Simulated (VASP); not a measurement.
# GeSe2: single point with PBE

The system is GeSe2.

```
CELL_PARAMETERS angstrom
-2.99572 2.99572 4.91156
2.99572 -2.99572 4.91156
2.99572 2.99572 -4.91156
ATOMIC_POSITIONS crystal
Ge 0.50000 0.50000 0.00000
Ge 0.25000 0.75000 0.50000
Se 0.37494 0.86175 0.98677
Se 0.13825 0.12502 0.51319
Se 0.87498 0.38817 0.01323
Se 0.61183 0.62506 0.48681
```

- Program: VASP 6.6.1
- Task: single point
- Functional: PBE
- Potentials or basis: VASP PAW PBE potentials, release 64 (Ge_d, Se)
- Cutoff: 520 eV
- k mesh: 4 × 4 × 4
- Occupations: gaussian, width 0.1 eV
- Spin: no spin polarisation
- Dipole correction: no
- Further INCAR settings: ALGO = Normal; EDIFF = 1e-06; NBANDS = 35

- Pressure: 0.1 GPa
- Largest force: 0.032 eV/Å
- Band gap on the k mesh: 1.63 eV (least direct gap 1.66 eV)

Forces on the atoms (eV/Å):
```
Ge   0.000  0.000  0.000
Ge   0.000  0.000  0.000
Se   0.031 -0.001  0.002
Se  -0.001 -0.031 -0.002
Se  -0.031  0.001  0.002
Se   0.001  0.031 -0.002
```

Stress tensor (GPa, compression positive):
```
 0.25  0.00  0.00
 0.00  0.25  0.00
 0.00  0.00 -0.07
```

Levels at points of the mesh, in eV from the valence-band top:
```csv
k point,band 23,band 24,band 25,band 26,band 27,band 28,band 29,band 30
"(0.00, 0.00, 0.00)",-1.66,-0.31,-0.31,0.00,1.66,2.50,2.77,4.32
"(0.50, 0.00, 0.00)",-1.01,-0.89,-0.55,-0.27,2.22,2.30,3.77,4.18
"(0.50, 0.50, 0.00)",-0.79,-0.79,-0.23,-0.23,1.86,1.86,3.89,3.89
"(0.50, 0.50, 0.50)",-1.75,-1.75,-0.37,-0.37,1.63,1.63,3.00,3.00
```

It took 64 s on 1 thread of AMD EPYC 9R45 96-Core Processor (Zen 5), on a shared host, peak memory 0.32 GiB.

A k mesh can miss the band edges.
